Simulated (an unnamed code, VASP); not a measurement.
## Two plane-wave programs on Ge2Sb2Te

```xyz
10
Lattice="8.2381 0.0000 0.0000 0.0000 8.2381 0.0000 0.0000 0.0000 3.6710" Properties=species:S:1:pos:R:3 pbc="T T T"
Ge    2.8949    1.2242    0.0000
Ge    1.2242    5.3432    0.0000
Ge    7.0139    2.8949    0.0000
Ge    5.3432    7.0139    0.0000
Sb    5.3175    1.1985    1.8355
Sb    2.9206    7.0396    1.8355
Sb    7.0396    5.3175    1.8355
Sb    1.1985    2.9206    1.8355
Te    4.1190    4.1190    0.0000
Te    0.0000    0.0000    0.0000
```

Change from the starting cell: species swapped into the Nd2InRh2 type (P4/mbm, No. 127).

Alike in both runs: functional PBE; k mesh 2 × 2 × 4; occupations gaussian, width 0.1 eV; no spin polarisation.

The unnamed code relaxed the structure, and its values are those at the end. VASP's run is a single point on that final structure, the one shown.

|  | VASP | unnamed code |
| --- | --- | --- |
| version | VASP 6.6.1 | unnamed code |
| potentials or method | VASP PAW PBE potentials, release 64 (Ge_d, Sb, Te) | scalar-relativistic, plane waves, PAW |
| plane-wave cutoff (eV) | 520 | 420 |
| valence electrons in the cell | 88 | 148 |

The unnamed code gave:

* gap on the k mesh at the Fermi level (eV): none
* pressure (GPa): 0.0
* rms of the force components (eV/Å): 0.003

Which values does VASP return?

gap on the k mesh at the Fermi level (eV): none; pressure (GPa): -0.1; rms of the force components (eV/Å): 0.002.

A gap of «none» marks a metal or a gap that the smearing closes. VASP's potentials hold 88 valence electrons a cell and the unnamed code's 148, so a difference there can come from the potentials and not from the codes.

The k mesh is coarse, so the values compare programs but aren't converged. Spin-orbit coupling is off throughout.

Time and hardware:

- unnamed code: 6.4 min of wall time on 1 thread of an AMD EPYC (Zen 3), started by `dft run input.yaml --threads 1 --pin off --max-ram 2560MiB --backend cpu --events-out ev --progress --plain --runs-dir out`.

Each run was timed once on a shared host, so it is rough. The unnamed code's time covers its whole relaxation, of 11 steps. The unnamed code was a development build. These times show the scale of the cost.
